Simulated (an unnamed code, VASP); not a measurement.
## Two plane-wave programs on MnO

```
Mn O
1.0
     0.00000    2.43651    2.43651
     2.43651    0.00000    2.43651
     2.43651    2.43651    0.00000
Mn O
1 1
Direct
  0.00000 0.00000 0.00000
  0.25000 0.25000 0.25000
```

Alike in both runs: functional HSE06; k mesh 5 × 5 × 5; occupations fermi-dirac, width 0.05 eV; collinear spin.

```csv
,VASP,unnamed code
version,VASP 6.6.1,unnamed code
potentials or method,"VASP PAW PBE potentials, release 64 (Mn_pv, O)",unnamed-code PAW
plane-wave cutoff (eV),520,420
valence electrons in the cell,19,21
task,single point,band structure
```

```tsv
	VASP	unnamed code	unnamed code less VASP
gap on the k mesh at the Fermi level (eV)	0.41	0.40	-0.011
least direct gap on the mesh (eV)	0.41	0.40	-0.011
pressure (GPa)	-5.4	-5.9	-0.50
net moment per atom (μB)	2.50	2.50	0.000
size of the moment on the site where the two differ most (μB)	4.57	4.17	-0.398
```

Site moments also hang on the region over which each program counts them. VASP's potentials hold 19 valence electrons a cell and the unnamed code's 21, so a difference there can come from the potentials and not from the codes.

The k mesh is coarse, so the values compare programs but aren't converged. Noted on the unnamed code's run: the magnetic or orbital state may not be the lowest.

Cost of the runs:

|  | VASP | unnamed code |
| --- | --- | --- |
| wall time | not given | 74 s |
| run on | 1 core | 2 threads |
| processor | Intel Xeon 8259CL | AMD EPYC 7R13 (Zen 3) |
| GPUs | none | 1 NVIDIA H100 GPU |
| launch command | `mpirun -np 1 vasp_std > vasp.out` | not recorded |

Each run was timed once on a host shared with other jobs, which can slow it. A time includes anything else that the run computed. The unnamed code was a development build.
